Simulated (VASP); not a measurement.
# MoS2 (P6_3/mmc) in VASP: notebook, part 2 of 2

VASP 6.6.1. The steps go on from the part before.

## Step 5: Single point, PBE

This run uses another cell than the first one, of 21.59 Å³/atom.

File INCAR:

```
PREC     = Accurate       # precision mode
ENCUT    = 520            # plane-wave cutoff, eV
EDIFF    = 1E-7           # SCF threshold, eV
ISMEAR   = 0              # smearing method
SIGMA    = 0.02           # smearing width, eV
LREAL    = F              # projectors in reciprocal space
LASPH    = T              # aspherical terms in the spheres
NELM     = 80             # most SCF steps
ALGO     = Normal         # electronic algorithm
ISIF     = 2              # what is computed and relaxed
LWAVE    = F              # write WAVECAR
LCHARG   = F              # write CHGCAR
GGA      = PE             # functional
NBANDS   = 35             # bands
```

File KPOINTS:

```
regular mesh
0
Gamma
  12 12 2
```

File POSCAR:

```
MoS2
1.0
    3.1853101176      0.0000000000      0.0000000000
   -1.5926550588      2.7585594808      0.0000000000
    0.0000000000      0.0000000000     14.7393137561
Mo S
2 4
Direct
    0.3333333333      0.6666666667      0.2500000000
    0.6666666667      0.3333333333      0.7500000000
    0.3333333333      0.6666666667      0.6440064111
    0.6666666667      0.3333333333      0.1440064111
    0.3333333333      0.6666666667      0.8559935889
    0.6666666667      0.3333333333      0.3559935889
```

Potentials or basis: VASP PAW PBE potentials, release 64 (Mo_sv, S).

Launch:

```console
$ cat potpaw_PBE.64/Mo_sv/POTCAR potpaw_PBE.64/S/POTCAR > POTCAR
$ mpirun -np 1 vasp_std > vasp.out
```

OUTCAR:

```text
PREC = Accurate
   ENCUT = 520
   EDIFF = 1E-7
   ISMEAR = 0
   LREAL = F
   LASPH = T
   NELM = 80
   ISIF = 2
   GGA = PE

 ion  position               nearest neighbor table
   1  0.333  0.667  0.250-   4 2.41   6 2.41   4 2.41   6 2.41   4 2.41   6 2.41
   2  0.667  0.333  0.750-   3 2.41   5 2.41   3 2.41   5 2.41   3 2.41   5 2.41
   3  0.333  0.667  0.644-   2 2.41   2 2.41   2 2.41
   4  0.667  0.333  0.144-   1 2.41   1 2.41   1 2.41
   5  0.333  0.667  0.856-   2 2.41   2 2.41   2 2.41
   6  0.667  0.333  0.356-   1 2.41   1 2.41   1 2.41

  LATTYP: Found a hexagonal cell.
 ALAT       =     3.1853101176
 C/A-ratio  =     4.6272774744

  Lattice vectors:

 A1 = (   3.1853101176,   0.0000000000,   0.0000000000)
 A2 = (  -1.5926550588,   2.7585594808,   0.0000000000)
 A3 = (   0.0000000000,   0.0000000000,  14.7393137561)

Analysis of symmetry for initial positions (statically):
=====================================================================
 Subroutine PRICEL returns:
 Original cell was already a primitive cell.

 Routine SETGRP: Setting up the symmetry group for a
 hexagonal supercell.

 Subroutine GETGRP returns: Found 24 space group operations
 (whereof 12 operations were pure point group operations)
 out of a pool of 24 trial point group operations.

The static configuration has the point symmetry D_3d.
 The point group associated with its full space group is D_6h.

Analysis of symmetry for dynamics (positions and initial velocities):
=====================================================================
 Subroutine PRICEL returns:
 Original cell was already a primitive cell.

 Routine SETGRP: Setting up the symmetry group for a
 hexagonal supercell.

 Subroutine GETGRP returns: Found 24 space group operations
 (whereof 12 operations were pure point group operations)
 out of a pool of 24 trial point group operations.

The dynamic configuration has the point symmetry D_3d.
 The point group associated with its full space group is D_6h.
[... 129 lines left out ...]
  Fermi-wavevector in a.u.,A,eV,Ry     =   1.207736  2.282291 19.845829  1.458627
  Thomas-Fermi vector in A             =   2.343365
   LORBIT       =      0    0 simple, 1 ext, 2 COOP (PROOUT), +10 PAW based schemes
   GGA     = PE    functional components
   LHFCALC =     F    Hartree Fock is set to
   AEXX    =    0.0000 exact exchange contribution
   IVDW    =     0    specifies the selected vdW correction
   LEPSILON=     F    determine dielectric tensor
   LRPA    =     F    only Hartree local field effects (RPA)
 non-spin polarized calculation
 Gauss-broadening in eV      SIGMA  =   0.02
  energy-cutoff  :      520.00
  volume of cell :      129.51
 maximum number of plane-waves:      3516
 NGX is ok and might be reduce to    24

 number of electron      51.9999999 magnetization

 Free energy of the ion-electron system (eV)
  ---------------------------------------------------
  ext. energy  EPLUGINS =         0.00000000
  ---------------------------------------------------
  free energy    TOTEN  =       -43.71546260 eV

  energy without entropy =      -43.71546260  energy(sigma->0) =      -43.71546260

 E-fermi :   5.1331     XC(G=0):  -9.4724

 val. band max:        4.8434442591   @ k =   0.0000   0.0000   0.0000
 cond. band min:       6.2921717430   @ k =   0.3333   0.3333   0.0000
 fundamental gap:      1.4487274839
 Fermi energy:         5.1331152453

 k-point     1 :       0.0000    0.0000    0.0000
  band No.  band energies     occupation
      1     -56.2394      2.00000
      2     -56.2394      2.00000
      3     -30.3769      2.00000
      4     -30.3769      2.00000
      5     -30.1755      2.00000
      6     -30.1755      2.00000
[... 901 lines left out ...]
     34       8.7103      0.00000
     35      12.0516      0.00000

 [... further k-points ...]

------------------------ aborting loop because EDIFF is reached ----------------------------------------

  FORCE on cell =-STRESS in cart. coord.  units (eV):
  Direction    XX          YY          ZZ          XY          YZ          ZX
  --------------------------------------------------------------------------------------
  -------------------------------------------------------------------------------------
  Total       -0.0771267     -0.0771267     -0.0820201     -0.0000000      0.0000000      0.0000000
  in kB       -0.9541227     -0.9541227     -1.0146578     -0.0000000      0.0000000      0.0000000
  external PRESSURE =      -0.9743011 kB  Pullay stress =       0.0000000 kB

 VOLUME and BASIS-vectors are now :
 -----------------------------------------------------------------------------
  energy-cutoff  :      520.00
  volume of cell :      129.51
      direct lattice vectors                 reciprocal lattice vectors
     3.185310118  0.000000000  0.000000000     0.313941175  0.181254022  0.000000000
    -1.592655059  2.758559481  0.000000000     0.000000000  0.362508043  0.000000000
     0.000000000  0.000000000 14.739313756     0.000000000  0.000000000  0.067845764

 POSITION                                       TOTAL-FORCE (eV/Angst)
 -----------------------------------------------------------------------------------
     -0.00000      1.83904      3.68483         0.000000      0.000000     -0.000000
      1.59266      0.91952     11.05449         0.000000      0.000000     -0.000000
     -0.00000      1.83904      9.49221        -0.000000      0.000000      0.006960
      1.59266      0.91952      2.12256         0.000000     -0.000000      0.006960
     -0.00000      1.83904     12.61676        -0.000000      0.000000     -0.006960
      1.59266      0.91952      5.24710        -0.000000     -0.000000     -0.006960
 -----------------------------------------------------------------------------------
    total drift:                               -0.000000      0.000000     -0.000000

  FREE ENERGIE OF THE ION-ELECTRON SYSTEM (eV)
  ---------------------------------------------------
  free  energy   TOTEN  =       -43.7154625965 eV

  energy  without entropy=      -43.7154625965  energy(sigma->0) =      -43.71546260
```

It took 66 s on 1 thread of Intel Xeon 6975P-C (Granite Rapids), shared host; peak memory 0.31 GiB.

What came out:

* Free energy: -43.7155 eV
* Pressure: -0.1 GPa
* Largest force: 0.007 eV/Å
* Band gap on the k mesh: 1.45 eV (least direct gap 1.67 eV)

Forces on the atoms (eV/Å):
```
Mo   0.000  0.000  0.000
Mo   0.000  0.000  0.000
S    0.000  0.000  0.007
S    0.000  0.000  0.007
S    0.000  0.000 -0.007
S    0.000  0.000 -0.007
```

Levels at points of the mesh, in eV from the valence-band top:
| k point | band 24 | band 25 | band 26 | band 27 | band 28 | band 29 |
| --- | --- | --- | --- | --- | --- | --- |
| (0.00, 0.00, 0.00) | -1.67 | -0.40 | 0.00 | 2.54 | 2.54 | 2.54 |
| (0.50, 0.00, 0.00) | -1.19 | -0.84 | -0.84 | 2.02 | 2.03 | 2.50 |
| (0.00, 0.00, 0.50) | -1.71 | -0.17 | -0.17 | 2.54 | 2.54 | 2.54 |
| (0.50, 0.00, 0.50) | -1.19 | -0.84 | -0.84 | 2.02 | 2.02 | 2.54 |

Caveat: this functional lacks dispersion, which binds layers or chains, so the pressure and a relaxed spacing across them are unreliable.

## Step 6: The runs side by side

| cell | gap on the mesh (eV) | pressure (GPa) | largest force (eV/Å) |
| --- | --- | --- | --- |
| a = 3.183, b = 3.183, c = 13.875 Å, angles 90.0, 90.0, 120.0°, 6 atoms, atomic positions A | 1.35 | 0.1 | 0.01 |
| a = 3.184, b = 3.184, c = 14.306 Å, angles 90.0, 90.0, 120.0°, 6 atoms, atomic positions B | 1.40 | 0.0 | 0.01 |
| a = 3.185, b = 3.185, c = 14.739 Å, angles 90.0, 90.0, 120.0°, 6 atoms, atomic positions C | 1.45 | -0.1 | 0.01 |

Alike in all rows: task single point; level PBE; potentials or basis VASP PAW PBE potentials, release 64 (Mo_sv, S); no spin polarisation; k mesh 12 × 12 × 2; cutoff (eV) 520; smearing gaussian 0.02 eV.

Caveats: this functional lacks dispersion, which binds layers or chains, so the pressure and a relaxed spacing across them are unreliable.

Absolute energies hang on the potentials; compare differences alone.

## Step 7: Against experiment

Step 4. A measured gap of MoS2 is 1.3 eV (indirect; 300 K; “Multiwavelength excitation Raman Scattering Analysis of bulk and 2 dimensional MoS2: Vibrational properties of atomically thin MoS2 layers”, 2015, arxiv:1506.03228); the calculated 1.45 eV misses it by +0.15 eV. Spin-orbit coupling on Mo is left out. The value is that of PBE on a finite k mesh, which can miss the band edges, without temperature or zero-point motion.

Step 5. Measured gap of MoS2: 1.3 eV (indirect; 300 K; “Multiwavelength excitation Raman Scattering Analysis of bulk and 2 dimensional MoS2: Vibrational properties of atomically thin MoS2 layers”, 2015, arxiv:1506.03228). This calculation gives 1.45 eV (+0.15 eV). Spin-orbit coupling on Mo is left out. The value is that of PBE on a finite k mesh, which can miss the band edges, without temperature or zero-point motion.
